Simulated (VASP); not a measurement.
# LiF (Fm-3m) in VASP: further runs

Runs on LiF. Level: LDA. Tasks: single point.

Everything below comes from runs of VASP 6.6.1. Logs are shortened: lines on timing, memory, paths and dates and some standing lists are left out, and cuts for length are marked.

## 1. The cell of the first run

The structure is cubic, space group Fm-3m (No. 225). The conventional cell has a = 3.829 Å, b = 3.829 Å, c = 3.829 Å, α = 90.00°, β = 90.00°, γ = 90.00°. Within 2.5 Å of Li (site symmetry m-3m) lie 6 F at 1.91 Å. Within 2.5 Å of F (site symmetry m-3m) lie 6 Li at 1.91 Å.

## 2. Single point, LDA (7.02 Å³/atom)

File INCAR:

```
SYSTEM = LiF
PREC = Accurate
ENCUT = 750
EDIFF = 1E-6
ISMEAR = 0
SIGMA = 0.02
LREAL = .FALSE.
LASPH = .TRUE.
NELM = 120
ALGO = Normal
ISIF = 2
LWAVE = .FALSE.
LCHARG = .FALSE.
GGA = CA
NBANDS = 12
GGA_COMPAT = .FALSE.
```

File KPOINTS:

```
Automatic mesh
0
G
  10 10 10
  0 0 0
```

File POSCAR:

```
LiF
1.0
    0.0000000000      1.9145397180      1.9145397180
    1.9145397180      0.0000000000      1.9145397180
    1.9145397180      1.9145397180      0.0000000000
Li F
1 1
Direct
    0.0000000000      0.0000000000      0.0000000000
    0.5000000000      0.5000000000      0.5000000000
```

Potentials or basis: VASP PAW LDA potentials, release 64 (Li_sv, F).

The run is started by

```bash
$ cat potpaw_LDA.64/Li_sv/POTCAR potpaw_LDA.64/F/POTCAR > POTCAR
$ mpirun -np 1 vasp_std > vasp.out
```

OUTCAR:

```text
SYSTEM = LiF
   PREC = Accurate
   ENCUT = 750
   EDIFF = 1E-6
   ISMEAR = 0
   LREAL = .FALSE.
   LASPH = .TRUE.
   NELM = 120
   ISIF = 2
   GGA = CA

 ion  position               nearest neighbor table
   1  0.000  0.000  0.000-   2 1.91   2 1.91   2 1.91   2 1.91   2 1.91   2 1.91
   2  0.500  0.500  0.500-   1 1.91   1 1.91   1 1.91   1 1.91   1 1.91   1 1.91

  LATTYP: Found a face centered cubic cell.
 ALAT       =     3.8290794360

  Lattice vectors:

 A1 = (   0.0000000000,   1.9145397180,   1.9145397180)
 A2 = (   1.9145397180,   0.0000000000,   1.9145397180)
 A3 = (   1.9145397180,   1.9145397180,   0.0000000000)

Analysis of symmetry for initial positions (statically):
=====================================================================
 Subroutine PRICEL returns:
 Original cell was already a primitive cell.

 Routine SETGRP: Setting up the symmetry group for a
 face centered cubic supercell.

 Subroutine GETGRP returns: Found 48 space group operations
 (whereof 48 operations were pure point group operations)
 out of a pool of 48 trial point group operations.

The static configuration has the point symmetry O_h .

Analysis of symmetry for dynamics (positions and initial velocities):
=====================================================================
 Subroutine PRICEL returns:
 Original cell was already a primitive cell.

 Routine SETGRP: Setting up the symmetry group for a
 face centered cubic supercell.

 Subroutine GETGRP returns: Found 48 space group operations
 (whereof 48 operations were pure point group operations)
 out of a pool of 48 trial point group operations.

The dynamic configuration has the point symmetry O_h .

 Subroutine INISYM returns: Found 48 space group operations
 (whereof 48 operations are pure point group operations),
 and found     1 'primitive' translations

----------------------------------------------------------------------------------------

                                     Primitive cell

  volume of cell :      14.0353

  direct lattice vectors                    reciprocal lattice vectors
     0.000000000  1.914539718  1.914539718    -0.261159377  0.261159377  0.261159377
     1.914539718  0.000000000  1.914539718     0.261159377 -0.261159377  0.261159377
     1.914539718  1.914539718  0.000000000     0.261159377  0.261159377 -0.261159377

  length of vectors
     2.707568035  2.707568035  2.707568035     0.452341310  0.452341310  0.452341310

  position of ions in fractional coordinates (direct lattice)
     0.000000000  0.000000000  0.000000000
     0.500000000  0.500000000  0.500000000

  ion indices of the primitive-cell ions
   primitive index   ion index
                 1           1
                 2           2

----------------------------------------------------------------------------------------

 KPOINTS: Automatic mesh

Automatic generation of k-mesh.
 Grid dimensions read from file:
 generate k-points for:   10   10   10

 Generating k-lattice:

  Cartesian coordinates                     Fractional coordinates (reciprocal lattice)
    -0.026115938  0.026115938  0.026115938     0.100000000  0.000000000  0.000000000
     0.026115938 -0.026115938  0.026115938     0.000000000  0.100000000  0.000000000
     0.026115938  0.026115938 -0.026115938     0.000000000  0.000000000  0.100000000

  Length of vectors
     0.045234131  0.045234131  0.045234131

  Shift w.r.t. Gamma in fractional coordinates (k-lattice)
     0.000000000  0.000000000  0.000000000

 Subroutine IBZKPT returns following result:
 ===========================================

 Found     47 irreducible k-points:

 Following reciprocal coordinates:
            Coordinates               Weight
  0.000000  0.000000  0.000000      1.000000
  0.100000  0.000000  0.000000      8.000000
  0.200000  0.000000  0.000000      8.000000
  0.300000  0.000000  0.000000      8.000000
  0.400000  0.000000  0.000000      8.000000
  0.500000  0.000000  0.000000      4.000000
[... 16 lines left out ...]
  0.300000  0.300000  0.000000      6.000000
  0.400000  0.300000  0.000000     24.000000
 [... further k-points ...]
   k-points           NKPTS =     47   k-points in BZ     NKDIM =     47   number of bands    NBANDS=     12
   number of dos      NEDOS =    301   number of ions     NIONS =      2
   total plane-waves  NPLWV =  13824
   dimension x,y,z NGX =    24 NGY =   24 NGZ =   24
   dimension x,y,z NGXF=    48 NGYF=   48 NGZF=   48
   ions per type =               1   1
   NGX,Y,Z   is equivalent  to a cutoff of  14.74, 14.74, 14.74 a.u.
   NGXF,Y,Z  is equivalent  to a cutoff of  29.47, 29.47, 29.47 a.u.
 SYSTEM =  LiF
   PREC   = accura    normal or accurate (medium, high low for compatibility)
   ISTART =      0    job   : 0-new  1-cont  2-samecut
   ICHARG =      2    charge: 1-file 2-atom 10-const
   ISPIN  =      1    spin polarized calculation?
   LNONCOLLINEAR =      F non collinear calculations
   LSORBIT =      F    spin-orbit coupling
   LASPH  =      T    aspherical Exc in radial PAW
   ENCUT  =  750.0 eV  55.12 Ry    7.42 a.u.   6.05  6.05  6.05*2*pi/ulx,y,z
   NELM   =    120;   NELMIN=  2; NELMDL= -5     # of ELM steps
   EDIFF  = 0.1E-05   stopping-criterion for ELM
   LREAL  =      F    real-space projection
   EDIFFG = 0.1E-04   stopping-criterion for IOM
   NSW    =      0    number of steps for IOM
   IBRION =     -1    ionic relax: 0-MD 1-quasi-New 2-CG
   NFREE  =      0    steps in history (QN), initial steepest desc. (CG)
   ISIF   =      2    stress and relaxation
   ISYM   =      2    0-nonsym 1-usesym 2-fastsym
   POTIM  = 0.5000    time-step for ionic-motion
   TEBEG  =    0.0;   TEEND  =   0.0 temperature during run
   PSTRESS=    0.0 pullay stress
   NELECT =      10.0000    total number of electrons
   NUPDOWN=      -1.0000    fix difference up-down
   EMIN   =  10.00;   EMAX   =-10.00  energy-range for DOS
   EFERMI =   0.00;   METHOD = LEGACY
   ISMEAR =     0;   SIGMA  =   0.02  broadening in eV -4-tet -1-fermi 0-gaus
   EFERMI_NEDOS =   21; number of points for ismear=-14 and -15
   IALGO  =     38    algorithm
   IMIX   =      4    mixing-type and parameters
     AMIX     =   0.40;   BMIX     =  1.00
     AMIX_MAG =   1.60;   BMIX_MAG =  1.00
  volume/ion in A,a.u.               =       7.02        47.36
  Fermi-wavevector in a.u.,A,eV,Ry     =   1.462179  2.763117 29.088801  2.137967
  Thomas-Fermi vector in A             =   2.578423
   LORBIT       =      0    0 simple, 1 ext, 2 COOP (PROOUT), +10 PAW based schemes
   GGA     = CA    functional components
   LHFCALC =     F    Hartree Fock is set to
   AEXX    =    0.0000 exact exchange contribution
   IVDW    =     0    specifies the selected vdW correction
   LEPSILON=     F    determine dielectric tensor
   LRPA    =     F    only Hartree local field effects (RPA)
 non-spin polarized calculation
 Gauss-broadening in eV      SIGMA  =   0.02
  energy-cutoff  :      750.00
  volume of cell :       14.04
 maximum number of plane-waves:       666
   NGX = 13   NGY = 13   NGZ = 13

 number of electron      10.0000000 magnetization

 Free energy of the ion-electron system (eV)
  ---------------------------------------------------
  ext. energy  EPLUGINS =         0.00000000
  ---------------------------------------------------
  free energy    TOTEN  =       -10.49019604 eV

  energy without entropy =      -10.49019604  energy(sigma->0) =      -10.49019604

 E-fermi :  -0.0920     XC(G=0): -11.4473

 val. band max:       -0.2721912429   @ k =   0.0000   0.0000   0.0000
 cond. band min:      10.0581445614   @ k =   0.0000   0.0000   0.0000
 fundamental gap:     10.3303358043
 Fermi energy:        -0.0919892796

 k-point     1 :       0.0000    0.0000    0.0000
  band No.  band energies     occupation
      1     -39.7742      2.00000
      2     -20.2920      2.00000
      3      -0.2722      2.00000
      4      -0.2722      2.00000
      5      -0.2722      2.00000
      6      10.0581      0.00000
      7      25.1538      0.00000
      8      25.1538      0.00000
      9      25.1538      0.00000
     10      25.1984      0.00000
     11      25.1984      0.00000
     12      25.1984      0.00000

 k-point     2 :       0.1000    0.0000    0.0000
  band No.  band energies     occupation
      1     -39.7617      2.00000
      2     -20.2439      2.00000
      3      -0.6150      2.00000
      4      -0.3016      2.00000
      5      -0.3016      2.00000
      6      10.3295      0.00000
      7      22.0101      0.00000
      8      23.6569      0.00000
      9      23.6569      0.00000
     10      26.4016      0.00000
     11      26.4016      0.00000
     12      26.6300      0.00000

 k-point     3 :       0.2000    0.0000    0.0000
  band No.  band energies     occupation
      1     -39.7290      2.00000
      2     -20.1129      2.00000
      3      -1.4453      2.00000
      4      -0.3767      2.00000
      5      -0.3767      2.00000
      6      10.8708      0.00000
      7      19.4506      0.00000
      8      21.9730      0.00000
      9      21.9730      0.00000
     10      27.7765      0.00000
     11      27.8691      0.00000
     12      27.8691      0.00000
[... 286 lines left out ...]
 k-point    23 :       0.3000    0.3000    0.0000
  band No.  band energies     occupation
      1     -39.6652      2.00000
      2     -19.7289      2.00000
      3      -2.6279      2.00000
      4      -1.1303      2.00000
      5      -1.1303      2.00000
      6      13.1981      0.00000
      7      18.0669      0.00000
      8      19.9632      0.00000
      9      21.3761      0.00000
     10      21.3761      0.00000
     11      36.5555      0.00000
     12      37.6211      0.00000

 k-point    24 :       0.4000    0.3000    0.0000
  band No.  band energies     occupation
      1     -39.6412      2.00000
      2     -19.5695      2.00000
      3      -3.1817      2.00000
      4      -1.3992      2.00000
      5      -1.2557      2.00000
      6      13.9574      0.00000
      7      17.0020      0.00000
      8      19.5406      0.00000
      9      21.1180      0.00000
     10      22.2331      0.00000
     11      36.9502      0.00000
     12      37.0292      0.00000

 [... further k-points ...]

------------------------ aborting loop because EDIFF is reached ----------------------------------------

  FORCE on cell =-STRESS in cart. coord.  units (eV):
  Direction    XX          YY          ZZ          XY          YZ          ZX
  --------------------------------------------------------------------------------------
  -------------------------------------------------------------------------------------
  Total        0.4888062      0.4888062      0.4888062      0.0000000     -0.0000000     -0.0000000
  in kB       55.7987073     55.7987073     55.7987073      0.0000000     -0.0000000     -0.0000000
  external PRESSURE =      55.7987073 kB  Pullay stress =       0.0000000 kB

 VOLUME and BASIS-vectors are now :
 -----------------------------------------------------------------------------
  energy-cutoff  :      750.00
  volume of cell :       14.04
      direct lattice vectors                 reciprocal lattice vectors
     0.000000000  1.914539718  1.914539718    -0.261159377  0.261159377  0.261159377
     1.914539718  0.000000000  1.914539718     0.261159377 -0.261159377  0.261159377
     1.914539718  1.914539718  0.000000000     0.261159377  0.261159377 -0.261159377

 POSITION                                       TOTAL-FORCE (eV/Angst)
 -----------------------------------------------------------------------------------
      0.00000      0.00000      0.00000        -0.000000     -0.000000      0.000000
      1.91454      1.91454      1.91454         0.000000      0.000000     -0.000000
 -----------------------------------------------------------------------------------
    total drift:                               -0.000000     -0.000000      0.000000

  FREE ENERGIE OF THE ION-ELECTRON SYSTEM (eV)
  ---------------------------------------------------
  free  energy   TOTEN  =       -10.4901960442 eV

  energy  without entropy=      -10.4901960442  energy(sigma->0) =      -10.49019604
```

It took 7.5 s on 1 thread of Intel Xeon 8481C, shared host; peak memory 0.13 GiB.

Results:

* Free energy: -10.4902 eV
* Pressure: 5.6 GPa
* Band gap on the k mesh: 10.33 eV

Caveat: the cell stands under pressure. A k mesh can miss the band edges.

[end of part 1 of 2]
